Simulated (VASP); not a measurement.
Set up this calculation in VASP 6.6.1, as the native input.

```yaml
Task: single point
Functional: PBE
Dispersion: D3(BJ)
Potentials_or_basis: VASP PAW PBE potentials, release 64 (K_sv, Hg, Se, O)
Cutoff: 520 eV
k_mesh: 1 × 1 × 1
Occupations: fermi-dirac, width 0.05 eV
Spin: no spin polarisation
Dipole_correction: no
Further_INCAR_settings: ALGO = Normal; EDIFF = 1e-06; NBANDS = 114
```

The structure of K2HgSe2O lies in POSCAR:

```
K2HgSe2O
1.0
   12.1430280000      0.0000000000      0.0000000000
    0.0000000000      7.8735560000      0.0000000000
   -0.3746530000      0.0000000000      7.5177960000
K Hg Se O
8 4 8 4
Direct
    0.9012233795      0.5621221212      0.7473067904
    0.1017528491      1.0884789541      0.7740167464
    0.1180719921      0.3928720390      0.2777276744
    0.8924794987     -0.1214444909      0.2396979115
    0.3538720063      0.8243162302      0.0503871081
    0.6071985075      0.2557675338      0.4903963875
    0.6658193047      0.1440137087      0.9965553734
    0.3618774736      0.7134895592      0.5471417421
    0.6465670832      0.8050619060      0.5925007808
    0.3530545623      0.3465270330      0.9084444430
    0.3258983337      0.2203070633      0.4345156479
    0.6693098588      0.6468868704      0.0983532940
    0.8234222623     -0.0324122925      0.7239754843
    0.1691395249      0.5388924649      0.8198679507
    0.1863696950      0.9862506852      0.3376255488
    0.8143393342      0.4367022982      0.2342042801
    0.5746724022      0.9003682707      0.2724202679
    0.4219754748      0.4423287267      0.2385140539
    0.4198355198      0.0849679611      0.7240685967
    0.5793311739      0.5471987498      0.7845517489
    0.9140949049      0.5253915766      0.3840354274
    0.1300156767      0.0909881126      0.1342148683
    0.1104821509      0.3867502816      0.6485677451
    0.8587111559      0.8760463506      0.9511564294
```

These files were run (other wordings do the same):

INCAR

```
SYSTEM = K2HgSe2O
PREC     = Accurate       ! precision mode
ENCUT    = 520            ! plane-wave cutoff, eV
EDIFF    = 1E-6           ! SCF threshold, eV
ISMEAR   = -1             ! smearing method
SIGMA    = 0.05           ! smearing width, eV
LREAL    = .False.        ! projectors in reciprocal space
LASPH    = .True.         ! aspherical terms in the spheres
NELM     = 120            ! most SCF steps
ALGO     = Normal         ! electronic algorithm
ISIF     = 2              ! what is computed and relaxed
LWAVE    = .False.        ! write WAVECAR
LCHARG   = .False.        ! write CHGCAR
GGA      = PE             ! functional
IVDW     = 12             ! dispersion correction
NBANDS   = 114            ! bands
GGA_COMPAT= .False.
```

KPOINTS

```
regular mesh
0
Gamma
  1 1 1
  0 0 0
```

Potentials or basis: VASP PAW PBE potentials, release 64 (K_sv, Hg, Se, O).

Run with:

```console
$ cat potpaw_PBE.64/K_sv/POTCAR potpaw_PBE.64/Hg/POTCAR potpaw_PBE.64/Se/POTCAR potpaw_PBE.64/O/POTCAR > POTCAR
$ mpirun -np 1 vasp_gam > vasp.out
```

Results of the run:

The pressure is -0.8 GPa and the largest force is 2.721 eV/Å. The dispersion energy per atom is -0.224 eV.

Caveat: the k points lie up to 0.84 Å⁻¹ apart, too coarse for converged energies, forces and pressures; the atoms stand as in a frame of molecular dynamics; forces of over 1 eV/Å act on the atoms, so gaps and moduli don't describe the material at rest.

Run time: 3.4 min on 1 thread of Intel Xeon 8481C (shared host), peak memory 0.64 GiB.
